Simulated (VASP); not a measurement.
Input of a VASP 6.6.1 run:

File INCAR:

```
PREC = Accurate
ENCUT = 520
EDIFF = 1E-7
ISMEAR = -1
SIGMA = 0.02
LREAL = F
LASPH = T
NELM = 100
ALGO = Normal
ISIF = 2
LWAVE = F
LCHARG = F
LDIPOL = T
IDIPOL = 3
DIPOL = 0.5 0.5 0.500
GGA = PE
IBRION = 2
NSW = 32
EDIFFG = -0.01
```

Contents of KPOINTS:

```
regular mesh
0
Gamma
  8 5 1
```

Contents of POSCAR:

```
GaAs
1.0
    4.0620561046      0.0000000000      0.0000000000
    0.0000000000      5.7446148342      0.0000000000
    0.0000000000      0.0000000000     18.0310000000
Ga As
2 2
Direct
    0.0000000000      0.8377990090      0.4839324586
    0.5000000000      0.3378020738      0.5160683912
    0.5000000000      0.6621985434      0.4299941212
    0.0000000000      0.1622003738      0.5700050290
```

Potentials or basis: VASP PAW PBE potentials, release 64 (Ga_d, As).

Command:

```sh
$ cat potpaw_PBE.64/Ga_d/POTCAR potpaw_PBE.64/As/POTCAR > POTCAR
$ mpirun -np 1 vasp_std > vasp.out
```

Task: What does it give for the band gap on the k mesh?

Result: 1.49 eV (least direct gap 1.73 eV).

Task: What does it give for the energy gained by relaxing?

Result: 0.0 meV/atom.

Final structure:
```yaml
crystal:
  lattice:
    - [4.06206, 0.00000, 0.00000]
    - [0.00000, 5.74461, 0.00000]
    - [0.00000, 0.00000, 18.03100]
  atoms:
    - { symbol: Ga, position: [0.00000, 0.83778, 0.48396] }
    - { symbol: Ga, position: [0.50000, 0.33778, 0.51605] }
    - { symbol: As, position: [0.50000, 0.66222, 0.42971] }
    - { symbol: As, position: [0.00000, 0.16222, 0.57029] }
```

Run time: the PBE relaxation behind this (4 atoms in its input) took 11 min of wall time on one MPI rank of virtual AMD Turin. The host was shared with other jobs, which can slow a run.
